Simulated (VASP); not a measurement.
## MgBrF: relaxation of cell and atoms with PBE

MgBrF, a slab with vacuum:

```
Mg F Br
1.0
     3.19165    0.00000    0.00000
    -1.59583    2.76405    0.00000
     0.00000    0.00000   18.00000
Mg F Br
1 1 1
Direct
  0.00000 0.00000 0.50000
  0.33333 0.66667 0.57205
  0.66667 0.33333 0.42795
```

```yaml
Program: VASP 6.6.1
Task: relaxation of cell and atoms
Functional: PBE
Potentials_or_basis: VASP PAW PBE potentials, release 64 (Mg, F, Br)
Cutoff: 700 eV
k_mesh: 12 × 12 × 1
Occupations: fermi-dirac, width 0.02 eV
Spin: no spin polarisation
Dipole_correction: yes
Further_INCAR_settings: ALGO = Normal; EDIFF = 1e-07; NELMDL = -8; IBRION = 2; EDIFFG = -0.005; NSW = 80; ISIF = 3
```

The relaxed cell is a = 3.505 Å, b = 3.505 Å, c = 18.000 Å, α = 90.00°, β = 90.00°, γ = 120.00°. The space group after relaxing (to 0.1 Å) is P3m1 (No. 156), the energy gained by relaxing is 640.5 meV/atom and the ionic steps are 13. The largest force after relaxing is 0.004 eV/Å and the band gap on the k mesh is 2.88 eV.

Forces in eV/Å, atoms in the order of the input:
```
Mg   0.000  0.000  0.000
F    0.000  0.000 -0.004
Br   0.000  0.000  0.004
```

Step by step:
| step | energy change (eV) | largest force (eV/Å) | pressure (GPa) | volume (Å³) |
| --- | --- | --- | --- | --- |
| 1 | 0.0000 | 7.2349 | 6.94 | 158.79 |
| 2 | -1.6247 | 1.4673 | -2.03 | 206.86 |
| 3 | -1.8410 | 0.9257 | -0.67 | 190.37 |
| 4 | -1.8420 | 0.8849 | -0.79 | 191.38 |
| 5 | -1.8890 | 0.4917 | -0.42 | 188.96 |
| 6 | -1.9045 | 0.3513 | -0.02 | 186.62 |
| 7 | -1.9158 | 0.1701 | 0.03 | 188.25 |
| 8 | -1.9206 | 0.0599 | 0.10 | 190.09 |
| 9 | -1.9206 | 0.0713 | 0.10 | 190.22 |
| 10 | -1.9213 | 0.0173 | -0.06 | 191.91 |
| 11 | -1.9214 | 0.0127 | -0.03 | 191.58 |
| 12 | -1.9214 | 0.0129 | -0.02 | 191.55 |
| 13 | -1.9214 | 0.0041 | -0.02 | 191.51 |

Final structure:
```
Mg F Br
1.0
     3.50509    0.00000    0.00000
    -1.75254    3.03549    0.00000
     0.00000    0.00000   18.00000
Mg F Br
1 1 1
Cartesian
  0.0000 0.0000 9.2686
  0.0000 2.0237 10.1009
  1.7525 1.0118 7.6305
```

Levels at points of the mesh, in eV from the valence-band top:
```
           k point  band 4  band 5  band 6  band 7  band 8  band 9  band 10  band 11  band 12
(0.00, 0.00, 0.00)   -4.52   -4.52   -2.53    0.00    0.00    2.88     5.21     5.85     6.71
(0.50, 0.00, 0.00)   -4.71   -4.69   -3.37   -1.75   -0.88    5.55     6.68     7.16     7.82
```

Wall time 6.2 min on 1 thread of Intel(R) Xeon(R) 6975P-C (Granite Rapids), on a shared host, peak memory 0.42 GiB.

Caveat: the volume moved by over 15 % at a fixed basis, so the end points are rough; the relaxation moved the vacuum too, so the length across it says nothing of the material.
